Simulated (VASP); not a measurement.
# C (R-3m) in VASP: a series of runs

C is run at these levels: LDA; tasks: single point.

Program: VASP 6.6.1. These are calculated values, not measurements. Logs are shortened: lines on timing, memory, paths and dates and some standing lists are left out, and cuts for length are marked.

### 1 The cell of the first run

It takes space group R-3m (No. 166, trigonal). The conventional cell has a = 2.456 Å, b = 2.456 Å, c = 9.539 Å, α = 90.00°, β = 90.00°, γ = 120.00°. Within 1.9 Å of C (site symmetry 3m) lie 3 C at 1.42 Å.

### 2 Single point, LDA (strain +0.000 along x and y, -0.050 along z)

INCAR reads:

```
PREC     = Accurate       # precision mode
ENCUT    = 600            # plane-wave cutoff, eV
EDIFF    = 1E-6           # SCF threshold, eV
ISMEAR   = 0              # smearing method
SIGMA    = 0.05           # smearing width, eV
LREAL    = F              # projectors in reciprocal space
LASPH    = T              # aspherical terms in the spheres
NELM     = 120            # most SCF steps
ALGO     = Normal         # electronic algorithm
ISIF     = 2              # what is computed and relaxed
LWAVE    = F              # write WAVECAR
LCHARG   = T              # write CHGCAR
LELF     = T              # ELF
LVHAR    = T            
NBANDS   = 11             # bands
GGA_COMPAT= F
```

KPOINTS reads:

```
Automatic mesh
0
Gamma
  12 12 12
```

POSCAR reads:

```
C
1.0
    1.2280263465      0.7090013417      3.1796602974
   -1.2280263465      0.7090013417      3.1796602974
    0.0000000000     -1.4180026834      3.1796602974
C
2
Direct
    0.1640000000      0.1640000000      0.1640000000
    0.8360000000      0.8360000000      0.8360000000
```

Potentials or basis: VASP PAW LDA potentials, release 64 (C).

On the command line:

```
cat potpaw_LDA.64/C/POTCAR > POTCAR
mpirun -np 1 vasp_std > vasp.out
```

OUTCAR:

```text
PREC = Accurate
   ENCUT = 600
   EDIFF = 1E-6
   ISMEAR = 0
   LREAL = F
   LASPH = T
   NELM = 120
   ISIF = 2

 ion  position               nearest neighbor table
   1  0.164  0.164  0.164-   2 1.42   2 1.42   2 1.42
   2  0.836  0.836  0.836-   1 1.42   1 1.42   1 1.42

  LATTYP: Found a trigonal (rhomboedric) cell.
 ALAT       =     3.4815185217
 COS(alpha) =     0.7511670178

  Lattice vectors:

 A1 = (   1.2280263465,   0.7090013417,   3.1796602974)
 A2 = (  -1.2280263465,   0.7090013417,   3.1796602974)
 A3 = (   0.0000000000,  -1.4180026834,   3.1796602974)

Analysis of symmetry for initial positions (statically):
=====================================================================
 Subroutine PRICEL returns:
 Original cell was already a primitive cell.

 Routine SETGRP: Setting up the symmetry group for a
 trigonal (rhombohedral) supercell.

 Subroutine GETGRP returns: Found 12 space group operations
 (whereof 12 operations were pure point group operations)
 out of a pool of 12 trial point group operations.

The static configuration has the point symmetry D_3d.

Analysis of symmetry for dynamics (positions and initial velocities):
=====================================================================
 Subroutine PRICEL returns:
 Original cell was already a primitive cell.

 Routine SETGRP: Setting up the symmetry group for a
 trigonal (rhombohedral) supercell.

 Subroutine GETGRP returns: Found 12 space group operations
 (whereof 12 operations were pure point group operations)
 out of a pool of 12 trial point group operations.

The dynamic configuration has the point symmetry D_3d.

 Subroutine INISYM returns: Found 12 space group operations
 (whereof 12 operations are pure point group operations),
 and found     1 'primitive' translations

----------------------------------------------------------------------------------------

                                     Primitive cell

  volume of cell :      16.6107

  direct lattice vectors                    reciprocal lattice vectors
     1.228026347  0.709001342  3.179660297     0.407157388  0.235072428  0.104833002
    -1.228026347  0.709001342  3.179660297    -0.407157388  0.235072428  0.104833002
     0.000000000 -1.418002683  3.179660297     0.000000000 -0.470144855  0.104833002

  length of vectors
     3.481518522  3.481518522  3.481518522     0.481690921  0.481690921  0.481690921
[... 87 lines left out ...]
   ISIF   =      2    stress and relaxation
   ISYM   =      2    0-nonsym 1-usesym 2-fastsym
   POTIM  = 0.5000    time-step for ionic-motion
   TEBEG  =    0.0;   TEEND  =   0.0 temperature during run
   PSTRESS=    0.0 pullay stress
   NELECT =       8.0000    total number of electrons
   NUPDOWN=      -1.0000    fix difference up-down
   EMIN   =  10.00;   EMAX   =-10.00  energy-range for DOS
   EFERMI =   0.00;   METHOD = LEGACY
   ISMEAR =     0;   SIGMA  =   0.05  broadening in eV -4-tet -1-fermi 0-gaus
   EFERMI_NEDOS =   21; number of points for ismear=-14 and -15
   IALGO  =     38    algorithm
   IMIX   =      4    mixing-type and parameters
     AMIX     =   0.40;   BMIX     =  1.00
     AMIX_MAG =   1.60;   BMIX_MAG =  1.00
  volume/ion in A,a.u.               =       8.31        56.05
  Fermi-wavevector in a.u.,A,eV,Ry     =   1.283244  2.424980 22.404921  1.646715
  Thomas-Fermi vector in A             =   2.415508
   LORBIT       =      0    0 simple, 1 ext, 2 COOP (PROOUT), +10 PAW based schemes
   GGA     = CA    functional components
   LHFCALC =     F    Hartree Fock is set to
   AEXX    =    0.0000 exact exchange contribution
   IVDW    =     0    specifies the selected vdW correction
   LEPSILON=     F    determine dielectric tensor
   LRPA    =     F    only Hartree local field effects (RPA)
 non-spin polarized calculation
 Gauss-broadening in eV      SIGMA  =   0.05
  energy-cutoff  :      600.00
  volume of cell :       16.61
 maximum number of plane-waves:       568
   NGX = 13   NGY = 13   NGZ = 13

 number of electron       8.0000000 magnetization

 Free energy of the ion-electron system (eV)
  ---------------------------------------------------
  ext. energy  EPLUGINS =         0.00000000
  ---------------------------------------------------
  free energy    TOTEN  =       -20.20521955 eV

  energy without entropy =      -20.20521955  energy(sigma->0) =      -20.20521955

 E-fermi :   4.8987     XC(G=0): -11.1247

 val. band max:        4.5979987649   @ k =  -0.3333   0.3333   0.0000
 cond. band min:       5.6086708452   @ k =  -0.3333   0.3333   0.0000
 fundamental gap:      1.0106720803
 Fermi energy:         4.8986578140

 k-point     1 :       0.0000    0.0000    0.0000
  band No.  band energies     occupation
      1     -14.4701      2.00000
      2      -1.1284      2.00000
      3       2.1737      2.00000
      4       2.1737      2.00000
      5       9.4270      0.00000
      6      13.5293      0.00000
      7      13.5293      0.00000
      8      16.4999      0.00000
      9      18.3666      0.00000
     10      27.7376      0.00000
     11      32.0755      0.00000
[... 309 lines left out ...]
 k-point    24 :      -0.4167    0.1667    0.0000
  band No.  band energies     occupation
      1      -8.5738      2.00000
      2      -7.6867      2.00000
      3      -2.9945      2.00000
      4       3.7726      2.00000
      5       6.6648      0.00000
      6      15.5330      0.00000
      7      16.5051      0.00000
      8      17.4614      0.00000
      9      20.9887      0.00000
     10      24.7173      0.00000
     11      28.4095      0.00000

 [... further k-points ...]

------------------------ aborting loop because EDIFF is reached ----------------------------------------

  FORCE on cell =-STRESS in cart. coord.  units (eV):
  Direction    XX          YY          ZZ          XY          YZ          ZX
  --------------------------------------------------------------------------------------
  -------------------------------------------------------------------------------------
  Total       -0.5669452     -0.5669452      0.0690667      0.0000000     -0.0000000     -0.0000000
  in kB      -54.6845906    -54.6845906      6.6618192      0.0000000     -0.0000000     -0.0000000
  external PRESSURE =     -34.2357873 kB  Pullay stress =       0.0000000 kB

 VOLUME and BASIS-vectors are now :
 -----------------------------------------------------------------------------
  energy-cutoff  :      600.00
  volume of cell :       16.61
      direct lattice vectors                 reciprocal lattice vectors
     1.228026347  0.709001342  3.179660297     0.407157388  0.235072428  0.104833002
    -1.228026347  0.709001342  3.179660297    -0.407157388  0.235072428  0.104833002
     0.000000000 -1.418002683  3.179660297     0.000000000 -0.470144855  0.104833002

 POSITION                                       TOTAL-FORCE (eV/Angst)
 -----------------------------------------------------------------------------------
      0.00000      0.00000      1.56439         0.000000      0.000000      0.821066
      0.00000      0.00000      7.97459         0.000000     -0.000000     -0.821066
 -----------------------------------------------------------------------------------
    total drift:                                0.000000     -0.000000      0.000000

  FREE ENERGIE OF THE ION-ELECTRON SYSTEM (eV)
  ---------------------------------------------------
  free  energy   TOTEN  =       -20.2052195489 eV

  energy  without entropy=      -20.2052195489  energy(sigma->0) =      -20.20521955
```

Run time: 48 s. Hardware: 1 thread of Intel Xeon (Emerald Rapids), shared host; peak memory 0.15 GiB.

Results:

```
Free energy   : -20.2052 eV
Pressure      : -3.4 GPa
Largest force : 0.821 eV/Å
```

Forces in eV/Å, atoms in the order of the input:
```
C    0.000  0.000  0.821
C    0.000  0.000 -0.821
```

Caveat: the cell differs from its parent crystal (strain +0.000 along x and y, -0.050 along z); the stress differs along the axes, from -5 to 1 GPa.

### 3 Single point, LDA

This run uses another cell than the first one, of 8.52 Å³/atom.

INCAR reads:

```
SYSTEM = C
ALGO = Normal
EDIFF = 1E-6
ENCUT = 600
GGA = CA
GGA_COMPAT = .False.
ISIF = 2
ISMEAR = -1
LASPH = .True.
LCHARG = .False.
LREAL = .False.
LWAVE = .False.
NBANDS = 11
NELM = 120
PREC = Accurate
SIGMA = 0.05
```

KPOINTS reads:

```
k-points
0
Gamma
  12 12 12
  0 0 0
```

POSCAR reads:

```
C
1.0
    1.2280263465      0.7090013417      3.2633355684
   -1.2280263465      0.7090013417      3.2633355684
    0.0000000000     -1.4180026834      3.2633355684
C
2
Direct
    0.1640000000      0.1640000000      0.1640000000
    0.8360000000      0.8360000000      0.8360000000
```

Potentials or basis: VASP PAW LDA potentials, release 64 (C).

On the command line:

```
cat potpaw_LDA.64/C/POTCAR > POTCAR
mpirun -np 1 vasp_std > vasp.out
```

Wall time 69 s (1 thread of Intel Xeon 8481C, shared host); peak memory 0.16 GiB.

Results (log left out):

| Quantity | Value |
| --- | --- |
| Free energy | -20.2065 eV |
| Pressure | -3.7 GPa |
| Largest force | 0.858 eV/Å |

Forces in eV/Å, atoms in the order of the input:
```
C    0.000  0.000  0.858
C    0.000  0.000 -0.858
```

Stress tensor (GPa, compression positive):
```
-5.24  0.00  0.00
 0.00 -5.24  0.00
 0.00  0.00 -0.52
```

Caveat: the cell stands under tension.
